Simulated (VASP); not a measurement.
The system is Sc.

```
Sc
1.0
     3.28936    0.00000    0.00000
    -1.64468    2.84867    0.00000
     0.00000    0.00000    5.26485
Sc
2
Direct
  0.33333 0.66667 0.25000
  0.66667 0.33333 0.75000
```

| Quantity | Value |
| --- | --- |
| Program | VASP 6.6.1 |
| Task | relaxation of cell and atoms |
| Functional | PBE |
| Potentials or basis | VASP PAW PBE potentials, release 64 (Sc_sv) |
| Cutoff | 600 eV |
| k mesh | 15 × 15 × 8 |
| Occupations | gaussian, width 0.1 eV |
| Spin | no spin polarisation |

At the start: pressure 0.1 GPa; volume 24.67 Å³/atom.

How do energy, volume and symmetry change on relaxing?

Over 7 steps the energy falls by 3.1 meV/atom; space group P6_3/mmc (No. 194, to 0.1 Å) before and after.

Step by step:
```tsv
step	energy change (eV)	largest force (eV/Å)	pressure (GPa)	volume (Å³)
1	0.0000	0.0000	0.09	49.33
2	-0.0049	0.0000	-0.08	49.42
3	-0.0061	0.0000	-0.16	49.48
4	-0.0062	0.0000	-0.16	49.49
5	-0.0062	0.0000	-0.17	49.49
6	-0.0062	0.0000	0.06	49.27
7	-0.0062	0.0000	0.00	49.33
```

Final structure:
```
Sc
1.0
     3.32029    0.00000    0.00000
    -1.66014    2.87545    0.00000
     0.00000    0.00000    5.16717
Sc
2
Direct
  0.33333 0.66667 0.25000
  0.66667 0.33333 0.75000
```

Time and hardware: the PBE cell relaxation behind this (2 atoms in its input) took 3.5 min (wall time) on one MPI rank of AMD EPYC 9R45 (Zen 5). Command: `mpirun -np 1 vasp_std > vasp.out`. The host was shared with other jobs.
